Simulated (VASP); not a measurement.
Dy3Be2Se: single point with PBE

Dy3Be2Se:

```
Dy Be Se
1.0
     5.04196    0.00000    0.00000
    -2.52098    4.36646    0.00000
     0.00000    0.00000    5.65332
Dy Be Se
3 2 1
Cartesian
  0.0000 2.9110 2.8267
  2.5210 1.4555 2.8267
  0.0000 0.0000 0.0000
  0.0000 2.9110 0.0000
  2.5210 1.4555 0.0000
  0.0000 0.0000 2.8267
```

The cell was generated, and may not be a known phase.

```json
{
  "Program": "VASP 6.6.1",
  "Task": "single point",
  "Functional": "PBE",
  "Potentials or basis": "VASP PAW PBE potentials, release 64 (Dy_3, Be, Se), 4f in core",
  "Cutoff": "600 eV",
  "k mesh": "6 × 6 × 2",
  "Occupations": "gaussian, width 0.1 eV",
  "Spin": "no spin polarisation"
}
```

| Property | Result |
| --- | --- |
| Pressure | 0.4 GPa |
| Band gap on the k mesh | zero (an odd number of electrons rules out a gap without spin polarisation) |

Stress tensor (GPa, compression positive):
```
0.51 0.00 0.00
0.00 0.51 0.00
0.00 0.00 0.31
```

Levels at points of the mesh, in eV from the Fermi level:
| k point | band 14 | band 15 | band 16 | band 17 | band 18 | band 19 | band 20 | band 21 | band 22 | band 23 |
| --- | --- | --- | --- | --- | --- | --- | --- | --- | --- | --- |
| (0.00, 0.00, 0.00) | -4.16 | -1.61 | -1.61 | -0.25 | 0.02 | 0.21 | 0.21 | 0.34 | 0.34 | 0.41 |
| (0.50, 0.00, 0.00) | -4.16 | -3.68 | -1.40 | -1.34 | -1.04 | -0.53 | 0.06 | 0.91 | 1.10 | 1.60 |
| (0.00, 0.00, 0.50) | -4.23 | -2.62 | -2.22 | -2.22 | 0.29 | 0.87 | 1.23 | 1.23 | 1.40 | 1.83 |
| (0.50, 0.00, 0.50) | -3.62 | -3.34 | -1.97 | -1.55 | -1.44 | -0.16 | 0.12 | 0.80 | 1.08 | 2.52 |

Run time: 30 s on 1 thread of Intel(R) Xeon(R) 6975P-C (Granite Rapids) (shared host), peak memory 0.29 GiB.

Caveat: the k points lie up to 0.56 Å⁻¹ apart, too coarse for converged energies and pressures of a metal; spin-orbit coupling is left out, which moves the levels of the heavy elements; the 4f electrons are frozen in the core, so they carry no moment and show no levels; the run has no spin polarisation. Spin polarisation is off, so any magnetic state and its effect on volume and gap are missing.
